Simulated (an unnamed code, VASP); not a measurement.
# One calculation of Pb, two programs

```
Pb
1.0
     3.54825    0.00000    0.00000
    -1.77413    3.07288    0.00000
     0.00000    0.00000    5.69964
Pb
2
Cartesian
  1.7741 1.0243 4.2747
  0.0000 2.0486 1.4249
```

Alike in both runs: task single point; functional HSE06; k mesh 6 × 6 × 4; occupations fermi-dirac, width 0.05 eV; no spin polarisation.

|  | VASP | unnamed code |
| --- | --- | --- |
| version | VASP 6.6.1 | unnamed code |
| potentials or method | VASP PAW PBE potentials, release 64 (Pb_d) | unnamed-code PAW |
| plane-wave cutoff (eV) | 520 | 420 |
| valence electrons in the cell | 28 | 28 |

VASP gave:

| Property | Result |
| --- | --- |
| gap on the k mesh at the Fermi level (eV) | none |
| pressure (GPa) | 0.1 |
| traceless stress, the component that is largest in VASP (GPa) | -1.13 |

Which values does the unnamed code return?

gap on the k mesh at the Fermi level (eV): none; pressure (GPa): 0.1; traceless stress, the component that is largest in VASP (GPa): -1.14.

A gap of «none» marks a metal or a gap that the smearing closes.

Neither program's run includes spin-orbit coupling.

How long it took:

|  | VASP | unnamed code |
| --- | --- | --- |
| wall time | not given | 21 s |
| run on | 2 cores (one MPI rank each) | 2 threads |
| processor | Intel Xeon Platinum 8259CL (Skylake/Cascade Lake) | AMD EPYC 7R13 (Zen 3) |
| GPUs | none | 1 NVIDIA H100 GPU |
| launch command | `mpirun -np 2 vasp_std > vasp.out` | not recorded |

Each time is that of a single run on a host shared with other jobs, which can slow it. A run may also have computed things that aren't shown. The unnamed code was a development build.
